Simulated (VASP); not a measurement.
# Mg2SO (P-4m2) in VASP: further runs

The runs below take Mg2SO through single point, with LDA, PBE, r2SCAN.

Program: VASP 6.6.1. These are calculated values, not measurements. Logs are shortened: lines on timing, memory, paths and dates and some standing lists are left out, and cuts for length are marked.

## 1. The cell of the first run

The structure is tetragonal, space group P-4m2 (No. 115). Conventional cell: a = 3.675 Å, b = 3.675 Å, c = 4.884 Å, α = 90.00°, β = 90.00°, γ = 90.00°. Within 2.7 Å of O (site symmetry -4m2) lie 4 Mg at 2.06 Å. Within 2.7 Å of Mg (site symmetry 2mm) lie 2 O at 2.06 Å and 2 S at 2.38 Å. S (site symmetry -4m2) has 4 Mg at 2.38 Å within 3.2 Å.

## 2. Single point, LDA

File INCAR:

```
SYSTEM = Mg2SO
  ALGO = Normal
  EDIFF = 1E-6
  ENCUT = 600
  GGA = CA
  GGA_COMPAT = .FALSE.
  ISIF = 2
  ISMEAR = 0
  LASPH = .TRUE.
  LCHARG = .FALSE.
  LREAL = .FALSE.
  LWAVE = .FALSE.
  NBANDS = 16
  NELM = 120
  PREC = Accurate
  SIGMA = 0.01
```

File KPOINTS:

```
k-points
0
G
  4 4 2
  0 0 0
```

File POSCAR:

```
Mg2SO
1.0
    3.6748652521      0.0000000000      0.0000000000
    0.0000000000      3.6748652521      0.0000000000
    0.0000000000      0.0000000000      4.8839684028
O Mg S
1 2 1
Direct
    0.0000000000      0.0000000000      0.0000000000
    0.0000000000      0.5000000000      0.8113170196
    0.5000000000      0.0000000000      0.1886829804
    0.5000000000      0.5000000000      0.5000000000
```

Potentials or basis: VASP PAW LDA potentials, release 64 (O, Mg, S).

Command:

```
$ cat potpaw_LDA.64/O/POTCAR potpaw_LDA.64/Mg/POTCAR potpaw_LDA.64/S/POTCAR > POTCAR
$ mpirun -np 1 vasp_std > vasp.out
```

OUTCAR:

```text
SYSTEM = Mg2SO
   EDIFF = 1E-6
   ENCUT = 600
   GGA = CA
   ISIF = 2
   ISMEAR = 0
   LASPH = .TRUE.
   LREAL = .FALSE.
   NELM = 120
   PREC = Accurate

 ion  position               nearest neighbor table
   1  0.000  0.000  0.000-   2 2.06   3 2.06   2 2.06   3 2.06
   2  0.000  0.500  0.811-   1 2.06   1 2.06   4 2.38   4 2.38   3 3.19   3 3.19   3 3.19   3 3.19

   3  0.500  0.000  0.189-   1 2.06   1 2.06   4 2.38   4 2.38   2 3.19   2 3.19   2 3.19   2 3.19

   4  0.500  0.500  0.500-   2 2.38   3 2.38   3 2.38   2 2.38

  LATTYP: Found a simple tetragonal cell.
 ALAT       =     3.6748652521
 C/A-ratio  =     1.3290197239

  Lattice vectors:

 A1 = (   3.6748652521,   0.0000000000,   0.0000000000)
 A2 = (   0.0000000000,   3.6748652521,   0.0000000000)
 A3 = (   0.0000000000,   0.0000000000,   4.8839684028)

Analysis of symmetry for initial positions (statically):
=====================================================================
 Subroutine PRICEL returns:
 Original cell was already a primitive cell.

 Routine SETGRP: Setting up the symmetry group for a
 simple tetragonal supercell.

 Subroutine GETGRP returns: Found  8 space group operations
 (whereof  8 operations were pure point group operations)
 out of a pool of 16 trial point group operations.

The static configuration has the point symmetry D_2d.

Analysis of symmetry for dynamics (positions and initial velocities):
=====================================================================
 Subroutine PRICEL returns:
 Original cell was already a primitive cell.

 Routine SETGRP: Setting up the symmetry group for a
 simple tetragonal supercell.

 Subroutine GETGRP returns: Found  8 space group operations
 (whereof  8 operations were pure point group operations)
 out of a pool of 16 trial point group operations.

The dynamic configuration has the point symmetry D_2d.

 Subroutine INISYM returns: Found  8 space group operations
 (whereof  8 operations are pure point group operations),
 and found     1 'primitive' translations

----------------------------------------------------------------------------------------

                                     Primitive cell

  volume of cell :      65.9562

  direct lattice vectors                    reciprocal lattice vectors
     3.674865252  0.000000000  0.000000000     0.272118821  0.000000000  0.000000000
     0.000000000  3.674865252  0.000000000     0.000000000  0.272118821  0.000000000
     0.000000000  0.000000000  4.883968403     0.000000000  0.000000000  0.204751529

  length of vectors
     3.674865252  3.674865252  4.883968403     0.272118821  0.272118821  0.204751529

  position of ions in fractional coordinates (direct lattice)
     0.000000000  0.000000000  0.000000000
     0.000000000  0.500000000  0.811317020
     0.500000000  0.000000000  0.188682980
     0.500000000  0.500000000  0.500000000

  ion indices of the primitive-cell ions
   primitive index   ion index
                 1           1
                 2           2
                 3           3
                 4           4

----------------------------------------------------------------------------------------

 KPOINTS: k-points

Automatic generation of k-mesh.
 Grid dimensions read from file:
 generate k-points for:    4    4    2

 Generating k-lattice:

  Cartesian coordinates                     Fractional coordinates (reciprocal lattice)
     0.068029705  0.000000000  0.000000000     0.250000000  0.000000000  0.000000000
     0.000000000  0.068029705  0.000000000     0.000000000  0.250000000  0.000000000
     0.000000000  0.000000000  0.102375765     0.000000000  0.000000000  0.500000000

  Length of vectors
     0.068029705  0.068029705  0.102375765

  Shift w.r.t. Gamma in fractional coordinates (k-lattice)
     0.000000000  0.000000000  0.000000000

 Subroutine IBZKPT returns following result:
 ===========================================

 Found     12 irreducible k-points:

 Following reciprocal coordinates:
            Coordinates               Weight
  0.000000  0.000000  0.000000      1.000000
  0.250000  0.000000  0.000000      4.000000
  0.500000  0.000000  0.000000      2.000000
  0.250000  0.250000  0.000000      4.000000
  0.500000  0.250000  0.000000      4.000000
  0.500000  0.500000  0.000000      1.000000
  0.000000  0.000000  0.500000      1.000000
  0.250000  0.000000  0.500000      4.000000
  0.500000  0.000000  0.500000      2.000000
  0.250000  0.250000  0.500000      4.000000
  0.500000  0.250000  0.500000      4.000000
  0.500000  0.500000  0.500000      1.000000
   k-points           NKPTS =     12   k-points in BZ     NKDIM =     12   number of bands    NBANDS=     16
   number of dos      NEDOS =    301   number of ions     NIONS =      4
   total plane-waves  NPLWV =  36000
   dimension x,y,z NGX =    30 NGY =   30 NGZ =   40
   dimension x,y,z NGXF=    60 NGYF=   60 NGZF=   80
   ions per type =               1   2   1
[... 38 lines left out ...]
   LHFCALC =     F    Hartree Fock is set to
   AEXX    =    0.0000 exact exchange contribution
   IVDW    =     0    specifies the selected vdW correction
   LEPSILON=     F    determine dielectric tensor
   LRPA    =     F    only Hartree local field effects (RPA)
 non-spin polarized calculation
 Gauss-broadening in eV      SIGMA  =   0.01
  energy-cutoff  :      600.00
  volume of cell :       65.96
 maximum number of plane-waves:      2228
 NGX is ok and might be reduce to    30
   NGX = 15   NGY = 15   NGZ = 19

 number of electron      15.9999993 magnetization

 Free energy of the ion-electron system (eV)
  ---------------------------------------------------
  ext. energy  EPLUGINS =         0.00000000
  ---------------------------------------------------
  free energy    TOTEN  =       -21.83631915 eV

  energy without entropy =      -21.83631915  energy(sigma->0) =      -21.83631915

 E-fermi :   1.9845     XC(G=0):  -9.5248

 val. band max:        1.8717842487   @ k =   0.5000   0.0000   0.5000
 cond. band min:       3.2710749205   @ k =   0.0000   0.0000   0.0000
 fundamental gap:      1.3992906718
 Fermi energy:         1.9844654225

 k-point     1 :       0.0000    0.0000    0.0000
  band No.  band energies     occupation
      1     -14.5459      2.00000
      2      -9.4365      2.00000
      3      -1.5659      2.00000
      4      -0.6599      2.00000
      5      -0.6599      2.00000
      6       1.0584      2.00000
[... 8 lines left out ...]
     15      13.6924      0.00000
     16      13.6924      0.00000

 k-point     2 :       0.2500    0.0000    0.0000
  band No.  band energies     occupation
      1     -14.4762      2.00000
      2      -9.2796      2.00000
      3      -1.3082      2.00000
      4      -1.1567      2.00000
      5      -0.5467      2.00000
      6       0.0684      2.00000
[... 8 lines left out ...]
     15      12.5258      0.00000
     16      12.8968      0.00000

 k-point     3 :       0.5000    0.0000    0.0000
  band No.  band energies     occupation
      1     -14.4046      2.00000
      2      -9.1074      2.00000
      3      -1.7104      2.00000
      4      -1.1255      2.00000
      5      -0.4252      2.00000
      6      -0.2678      2.00000
[... 8 lines left out ...]
     15      12.0278      0.00000
     16      12.6723      0.00000

 k-point     4 :       0.2500    0.2500    0.0000
  band No.  band energies     occupation
      1     -14.4141      2.00000
      2      -9.1021      2.00000
      3      -1.3561      2.00000
      4      -1.2052      2.00000
      5      -0.8103      2.00000
      6       0.1695      2.00000
[... 8 lines left out ...]
     15      11.7151      0.00000
     16      12.3707      0.00000
[... 96 lines left out ...]
 k-point    10 :       0.2500    0.2500    0.5000
  band No.  band energies     occupation
      1     -14.4032      2.00000
      2      -9.0563      2.00000
      3      -2.0983      2.00000
      4      -1.0666      2.00000
      5      -0.9581      2.00000
      6       0.3012      2.00000
[... 8 lines left out ...]
     15      11.5428      0.00000
     16      13.4540      0.00000

 k-point    11 :       0.5000    0.2500    0.5000
  band No.  band energies     occupation
      1     -14.3447      2.00000
      2      -8.8321      2.00000
      3      -2.2551      2.00000
      4      -1.4232      2.00000
      5      -1.0010      2.00000
      6       0.3079      2.00000
[... 8 lines left out ...]
     15      12.7925      0.00000
     16      13.5733      0.00000

 k-point    12 :       0.5000    0.5000    0.5000
  band No.  band energies     occupation
      1     -14.2911      2.00000
      2      -8.6278      2.00000
      3      -1.5041      2.00000
      4      -1.5041      2.00000
      5      -0.4763      2.00000
      6      -0.4763      2.00000
[... 8 lines left out ...]
     15      13.4526      0.00000
     16      13.4526      0.00000

------------------------ aborting loop because EDIFF is reached ----------------------------------------

  FORCE on cell =-STRESS in cart. coord.  units (eV):
  Direction    XX          YY          ZZ          XY          YZ          ZX
  --------------------------------------------------------------------------------------
  -------------------------------------------------------------------------------------
  Total       -1.5467574     -1.5467574     -1.2537425      0.0000000     -0.0000000      0.0000000
  in kB      -37.5731074    -37.5731074    -30.4553248      0.0000000     -0.0000000      0.0000000
  external PRESSURE =     -35.2005132 kB  Pullay stress =       0.0000000 kB

 VOLUME and BASIS-vectors are now :
 -----------------------------------------------------------------------------
  energy-cutoff  :      600.00
  volume of cell :       65.96
      direct lattice vectors                 reciprocal lattice vectors
     3.674865252  0.000000000  0.000000000     0.272118821  0.000000000  0.000000000
     0.000000000  3.674865252  0.000000000     0.000000000  0.272118821  0.000000000
     0.000000000  0.000000000  4.883968403     0.000000000  0.000000000  0.204751529

 POSITION                                       TOTAL-FORCE (eV/Angst)
 -----------------------------------------------------------------------------------
      0.00000      0.00000      0.00000         0.000000     -0.000000      0.000000
      0.00000      1.83743      3.96245         0.000000     -0.000000     -0.021201
      1.83743      0.00000      0.92152         0.000000     -0.000000      0.021201
      1.83743      1.83743      2.44198         0.000000      0.000000      0.000000
 -----------------------------------------------------------------------------------
    total drift:                                0.000000     -0.000000     -0.000000

  FREE ENERGIE OF THE ION-ELECTRON SYSTEM (eV)
  ---------------------------------------------------
  free  energy   TOTEN  =       -21.8363191532 eV

  energy  without entropy=      -21.8363191532  energy(sigma->0) =      -21.83631915
```

Wall time 16 s (1 thread of Intel Xeon Platinum 8488C (Sapphire Rapids), shared host); peak memory 0.16 GiB.

Results:

| Quantity | Value |
| --- | --- |
| Free energy | -21.8363 eV |
| Pressure | -3.5 GPa |
| Largest force | 0.021 eV/Å |
| Band gap on the k mesh | 1.40 eV (least direct gap 1.56 eV) |

Forces in eV/Å, atoms in the order of the input:
```
O    0.000  0.000  0.000
Mg   0.000  0.000 -0.021
Mg   0.000  0.000  0.021
S    0.000  0.000  0.000
```

Levels at points of the mesh, in eV from the valence-band top:
| k point | band 6 | band 7 | band 8 | band 9 | band 10 | band 11 |
| --- | --- | --- | --- | --- | --- | --- |
| (0.00, 0.00, 0.00) | -0.81 | -0.16 | -0.16 | 1.40 | 4.68 | 6.34 |
| (0.50, 0.00, 0.00) | -2.14 | -1.95 | -0.06 | 4.12 | 6.27 | 7.12 |
| (0.50, 0.50, 0.00) | -1.60 | -1.60 | -1.50 | 2.93 | 4.20 | 6.74 |
| (0.00, 0.00, 0.50) | -2.25 | -0.34 | -0.34 | 4.43 | 5.64 | 7.08 |
| (0.50, 0.00, 0.50) | -1.15 | -0.99 | 0.00 | 3.98 | 6.31 | 7.12 |
| (0.50, 0.50, 0.50) | -2.35 | -2.33 | -2.11 | 5.44 | 5.76 | 6.51 |

Caveat: the k points lie up to 0.64 Å⁻¹ apart.

## 3. Single point, PBE

File INCAR:

```
ALGO     = Normal         # electronic algorithm
EDIFF    = 1E-6           # SCF threshold, eV
ENCUT    = 600            # plane-wave cutoff, eV
GGA      = PE             # functional
GGA_COMPAT= F            
ISIF     = 2              # what is computed and relaxed
ISMEAR   = 0              # smearing method
LASPH    = T              # aspherical terms in the spheres
LCHARG   = T              # write CHGCAR
LELF     = T              # ELF
LREAL    = F              # projectors in reciprocal space
LVHAR    = T            
LWAVE    = F              # write WAVECAR
NBANDS   = 16             # bands
NELM     = 120            # most SCF steps
PREC     = Accurate       # precision mode
SIGMA    = 0.01           # smearing width, eV
```

File KPOINTS:

```
k-points
0
Gamma
  4 4 4
```

POSCAR is that of step 2.

Potentials or basis: VASP PAW PBE potentials, release 64 (O, Mg, S).

Command:

```
$ cat potpaw_PBE.64/O/POTCAR potpaw_PBE.64/Mg/POTCAR potpaw_PBE.64/S/POTCAR > POTCAR
$ mpirun -np 1 vasp_std > vasp.out
```

Run time: 29 s. Hardware: 1 thread of Intel Xeon Platinum 8488C (Sapphire Rapids), shared host; peak memory 0.19 GiB.

The run converged. Its results:

```
Free energy            : -19.6124 eV
Pressure               : 1.7 GPa
Largest force          : 0.017 eV/Å
Band gap on the k mesh : 1.61 eV (least direct gap 1.76 eV)
```

Forces on the atoms (eV/Å):
```
O    0.000  0.000  0.000
Mg   0.000  0.000 -0.017
Mg   0.000  0.000  0.017
S    0.000  0.000  0.000
```

Stress tensor (GPa, compression positive):
```
1.81 0.00 0.00
0.00 1.81 0.00
0.00 0.00 1.52
```

Levels at points of the mesh, in eV from the valence-band top:
```csv
k point,band 4,band 5,band 6,band 7,band 8,band 9,band 10,band 11,band 12,band 13
"(0.00, 0.00, 0.00)",-2.33,-2.33,-0.72,-0.15,-0.15,1.61,4.97,6.59,9.83,9.83
"(0.50, 0.00, 0.00)",-2.91,-2.09,-1.94,-1.92,-0.05,4.31,6.56,7.35,7.69,9.22
"(0.50, 0.50, 0.00)",-3.68,-1.67,-1.51,-1.51,-1.48,3.14,4.48,6.99,6.99,9.48
"(0.00, 0.00, 0.50)",-2.22,-2.22,-2.05,-0.32,-0.32,4.62,5.92,7.28,8.50,9.26
"(0.50, 0.00, 0.50)",-3.57,-2.08,-1.07,-0.87,0.00,4.26,6.54,7.36,8.39,8.92
"(0.50, 0.50, 0.50)",-3.15,-2.29,-2.29,-2.28,-1.91,5.69,5.96,6.76,6.76,10.11
```

Caveat: the k points lie up to 0.43 Å⁻¹ apart. A k mesh can miss the band edges.

## 4. Single point, r2SCAN

POSCAR is that of step 3.

File INCAR.step1:

```
SYSTEM = Mg2SO
PREC     = Accurate       ! precision mode
ENCUT    = 660            ! plane-wave cutoff, eV
ISMEAR   = 0              ! smearing method
SIGMA    = 0.01           ! smearing width, eV
LREAL    = .False.        ! projectors in reciprocal space
LASPH    = .True.         ! aspherical terms in the spheres
NELM     = 120            ! most SCF steps
NBANDS   = 16             ! bands
GGA      = PE             ! functional
ALGO     = Normal         ! electronic algorithm
EDIFF    = 1E-5           ! SCF threshold, eV
LWAVE    = .True.         ! write WAVECAR
LCHARG   = .False.        ! write CHGCAR
GGA_COMPAT= .False.
```

File INCAR.step2:

```
SYSTEM = Mg2SO
PREC     = Accurate       ! precision mode
ENCUT    = 660            ! plane-wave cutoff, eV
EDIFF    = 1E-6           ! SCF threshold, eV
ISMEAR   = 0              ! smearing method
SIGMA    = 0.01           ! smearing width, eV
LREAL    = .False.        ! projectors in reciprocal space
LASPH    = .True.         ! aspherical terms in the spheres
NELM     = 120            ! most SCF steps
ALGO     = Normal         ! electronic algorithm
ISIF     = 2              ! what is computed and relaxed
LWAVE    = .False.        ! write WAVECAR
LCHARG   = .False.        ! write CHGCAR
METAGGA  = R2SCAN         ! meta-GGA
LMIXTAU  = .True.       
NBANDS   = 16             ! bands
ISTART   = 1            
GGA_COMPAT= .False.
```

File KPOINTS:

```
regular mesh
0
Gamma
  4 4 2
  0 0 0
```

Command:

```
$ cat potpaw_PBE.64/O/POTCAR potpaw_PBE.64/Mg/POTCAR potpaw_PBE.64/S/POTCAR > POTCAR
$ cp INCAR.step1 INCAR
$ mpirun -np 1 vasp_std > vasp.out
$ cp INCAR.step2 INCAR
$ mpirun -np 1 vasp_std > vasp.out
```

Run time: 71 s. Hardware: 1 thread of Intel Xeon Platinum 8488C (Sapphire Rapids), shared host; peak memory 0.21 GiB.

The run converged. Its results:

| Property | Result |
| --- | --- |
| Free energy | -30.6835 eV |
| Pressure | -0.4 GPa |
| Largest force | 0.048 eV/Å |
| Band gap on the k mesh | 2.14 eV (least direct gap 2.30 eV) |

Forces in eV/Å, atoms in the order of the input:
```
O    0.000  0.000  0.000
Mg   0.000  0.000 -0.048
Mg   0.000  0.000  0.048
S    0.000  0.000  0.000
```

Stress tensor (GPa, compression positive):
```
-0.50  0.00  0.00
 0.00 -0.50  0.00
 0.00  0.00 -0.18
```

Levels at points of the mesh, in eV from the valence-band top:
```
           k point  band 4  band 5  band 6  band 7  band 8  band 9  band 10  band 11  band 12  band 13
(0.00, 0.00, 0.00)   -2.48   -2.48   -0.82   -0.16   -0.16    2.14     5.53     7.22    10.49    10.49
(0.50, 0.00, 0.00)   -2.94   -2.24   -2.07   -1.98   -0.05    4.81     7.19     8.02     8.38     9.86
(0.50, 0.50, 0.00)   -3.77   -1.82   -1.59   -1.59   -1.55    3.66     4.91     7.61     7.61    10.35
(0.00, 0.00, 0.50)   -2.37   -2.37   -2.16   -0.33   -0.33    5.19     6.50     7.92     9.08     9.94
(0.50, 0.00, 0.50)   -3.65   -2.23   -1.15   -0.97    0.00    4.85     7.21     8.10     9.03     9.48
(0.50, 0.50, 0.50)   -3.26   -2.33   -2.33   -2.32   -2.04    6.12     6.59     7.39     7.39    10.73
```

Caveat: the k points lie up to 0.64 Å⁻¹ apart; the PAW data sets were made with another functional, which shifts forces and pressure a little. A k mesh can miss the band edges.

## 5. The runs side by side

```tsv
level	potentials or basis	k mesh	cutoff (eV)	gap on the mesh (eV)	pressure (GPa)	largest force (eV/Å)
LDA	VASP PAW LDA potentials, release 64 (O, Mg, S)	4 × 4 × 2	600	1.40	-3.5	0.02
PBE	VASP PAW PBE potentials, release 64 (O, Mg, S)	4 × 4 × 4	600	1.61	1.7	0.02
r2SCAN	VASP PAW PBE potentials, release 64 (O, Mg, S)	4 × 4 × 2	660	2.14	-0.4	0.05
```

Alike in all rows: task single point; no spin polarisation; cell as given; smearing gaussian 0.01 eV.

Caveats: all runs use coarse meshes; the PAW data sets were made with another functional, which shifts forces and pressure a little (at least some runs).

Total energies depend on the potentials used, so only differences within one code and one set of settings carry meaning.
